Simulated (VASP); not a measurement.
Set up this calculation in VASP 6.6.1, as the native input.

```yaml
Task: single point
Functional: LDA
Potentials_or_basis: VASP PAW PBE potentials, release 64 (Lu)
Cutoff: 520 eV
k_mesh: 12 × 12 × 12
Occupations: fermi-dirac, width 0.1 eV
Spin: no spin polarisation
Dipole_correction: no
Further_INCAR_settings: ALGO = Normal; EDIFF = 1e-06; NBANDS = 18
```

The structure of Lu lies in POSCAR:

```
Lu
1.0
    3.0911699107      0.0000000000      0.0000000000
    0.0000000000      3.0911699107      0.0000000000
    0.0000000000      0.0000000000      3.0911699107
Lu
1
Direct
    0.0000000000      0.0000000000      0.0000000000
```

This isn't the form of Lu at room conditions, which is hcp.

One way to write it, as run:

INCAR

```
SYSTEM = Lu
PREC = Accurate
ENCUT = 520
EDIFF = 1E-6
ISMEAR = -1
SIGMA = 0.1
LREAL = .False.
LASPH = .True.
NELM = 100
ALGO = Normal
ISIF = 2
LWAVE = .False.
LCHARG = .True.
GGA = CA
LELF = .True.
LVHAR = .True.
NBANDS = 18
```

KPOINTS

```
Automatic mesh
0
Gamma
  12 12 12
  0 0 0
```

Potentials or basis: VASP PAW PBE potentials, release 64 (Lu).

Command:

```sh
$ cat potpaw_PBE.64/Lu/POTCAR > POTCAR
$ mpirun -np 1 vasp_std > vasp.out
```

Results of the run:

| Quantity | Value |
| --- | --- |
| Pressure | -1.1 GPa |
| Band gap on the k mesh | zero (an odd number of electrons rules out a gap without spin polarisation) |

Caveat: the PAW data sets were made with another functional, which shifts forces and pressure a little; spin-orbit coupling is left out, which moves the levels of the heavy elements.

It took 62 s on 1 thread of Intel Xeon 8259CL, with other jobs on the host, peak memory 0.14 GiB.
